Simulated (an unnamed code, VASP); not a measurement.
Sr3PRh: VASP beside the unnamed code

File INCAR:

```
PREC = Accurate
ENCUT = 600
EDIFF = 1E-6
ISMEAR = 0
SIGMA = 0.1
LREAL = F
LASPH = T
NELM = 60
ALGO = Normal
ISIF = 3
LWAVE = F
LCHARG = F
GGA = PE
IBRION = 2
NSW = 90
EDIFFG = -0.04
```

KPOINTS

```
Automatic mesh
0
Gamma
  4 4 4
```

The input POSCAR:

```
Sr3PRh
1.0
    5.2523964200      0.0000000000      0.0000000000
    0.0000000000      5.2523964200      0.0000000000
    0.0000000000      0.0000000000      5.2523964200
Sr P Rh
3 1 1
Direct
    0.5000000000      0.5000000000      0.0000000000
    0.5000000000      0.0000000000      0.5000000000
    0.0000000000      0.5000000000      0.5000000000
    0.0000000000      0.0000000000      0.0000000000
    0.5000000000      0.5000000000      0.5000000000
```

Input for the unnamed code:

```yaml
crystal:
  lattice:
    - [5.25239642, 0.0, 0.0]
    - [0.0, 5.25239642, 0.0]
    - [0.0, 0.0, 5.25239642]
  atoms:
    - { symbol: Sr, position: [0.5, 0.5, 0.0] }
    - { symbol: Sr, position: [0.5, 0.0, 0.5] }
    - { symbol: Sr, position: [0.0, 0.5, 0.5] }
    - { symbol: P, position: [0.0, 0.0, 0.0] }
    - { symbol: Rh, position: [0.5, 0.5, 0.5] }
basis:
  ecutwfc: 420
kpoints:
  mp_grid: { grid: [4, 4, 4] }
hamiltonian:
  xc: pbe
scf:
  occupations: { method: gaussian, width: 0.1 }
  lower_state_search: "off"
output:
  forces: true
  stress: true
  eigenvalues: true
relax:
  adjacent_minimum: "off"
  f_tol: 0.04
  max_steps: 70
  cell: { stress_tol: 0.4 }
```

Change from the starting cell: species swapped into the La3AlC type (Pm-3m, No. 221).

Alike in both runs: task relaxation of cell and atoms; functional PBE; k mesh 4 × 4 × 4; occupations gaussian, width 0.1 eV; no spin polarisation.

|  | VASP | unnamed code |
| --- | --- | --- |
| version | VASP 6.6.1 | unnamed code |
| potentials or method | VASP PAW PBE potentials, release 64 (Sr_sv, P, Rh_pv), cutoff 600 eV | scalar-relativistic, plane waves, PAW |
| valence electrons in the cell | 50 | 52 |

|  | VASP | unnamed code | unnamed code less VASP |
| --- | --- | --- | --- |
| gap on the k mesh at the Fermi level, each at its own relaxed structure (eV) | none | none | - |
| relaxed volume (Å³/atom) | 34.47 | 34.05 | -0.416 |
| relaxed length of the cell vector where the two differ most in proportion (Å) | 5.565 | 5.543 | -0.0225 |

A gap of «none» marks a metal or a gap that the smearing closes. VASP's potentials hold 50 valence electrons a cell and the unnamed code's 52, so a difference there can come from the potentials and not from the codes.

Noted on VASP's run: the volume moved by over 15 %.

Run times:

|  | VASP | unnamed code |
| --- | --- | --- |
| wall time | not given | 14 s |
| run on | 1 core | 1 thread |
| processor | Intel Xeon 8259CL | Arm Neoverse V1 |
| launch command | `mpirun -np 1 vasp_std > vasp.out` | `dft run input.yaml --threads 1 --pin off --max-ram 2048MiB --backend cpu --events-out ev --progress --plain --runs-dir out` |

Each time is that of a single run on a shared host, so it is rough. The unnamed code's time covers its whole relaxation, of 4 steps. The unnamed code was a development build.
